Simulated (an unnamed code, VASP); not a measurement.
**HfMoC2: VASP beside the unnamed code**

```
Hf Mo C
1.0
    -3.17231   -0.00020    0.00004
     0.00036    5.49318    0.00035
     1.58615   -0.91575   -5.20846
Hf Mo C
2 2 4
Direct
  0.99999 0.99999 0.00003
  0.50001 0.49999 0.99999
  0.25001 0.74899 0.49990
  0.74998 0.25105 0.50009
  0.63078 0.87696 0.26153
  0.13043 0.37687 0.26084
  0.86959 0.62314 0.73915
  0.36921 0.12302 0.73848
```

Change from the starting cell: cell x2, atoms moved at random (sigma 0.05 Å) and cell strained at random (1.5 %), then relaxed without symmetry.

Alike in both runs: functional PBE; k mesh 8 × 4 × 8; occupations gaussian, width 0.2 eV; no spin polarisation.

The unnamed code relaxed the structure, and its values are those at the end. VASP's run is a single point on that final structure, the one shown.

|  | VASP | unnamed code |
| --- | --- | --- |
| version | VASP 6.6.1 | unnamed code |
| potentials or method | VASP PAW PBE potentials, release 64 (Hf_pv, Mo_sv, C), cutoff 520 eV | scalar-relativistic, plane waves, PAW |
| valence electrons in the cell | 64 | 96 |

VASP gave:

- gap on the k mesh at the Fermi level (eV): none
- pressure (GPa): -0.3
- rms of the force components (eV/Å): 0.017

Estimate the unnamed code's values.

gap on the k mesh at the Fermi level (eV): none; pressure (GPa): 0.1; rms of the force components (eV/Å): 0.002.

A gap of «none» marks a metal or a gap that the smearing closes. VASP's potentials hold 64 valence electrons a cell and the unnamed code's 96, so a difference there can come from the potentials and not from the codes.

Neither program's run includes spin-orbit coupling.

How long it took:

|  | VASP | unnamed code |
| --- | --- | --- |
| wall time | not given | 9.4 min |
| run on | 1 core | 1 thread |
| processor | Intel Xeon 6975P-C (Granite Rapids) | Arm Neoverse V1 |
| launch command | `mpirun -np 1 vasp_std > vasp.out` | `dft run input.yaml --threads 1 --pin off --max-ram 3072MiB --backend cpu --events-out ev --progress --plain --runs-dir out` |

Each run was timed once on a host shared with other jobs, which can slow it. The unnamed code's time covers its whole relaxation, of 6 steps. The unnamed code was a development build. These times show the scale of the cost.
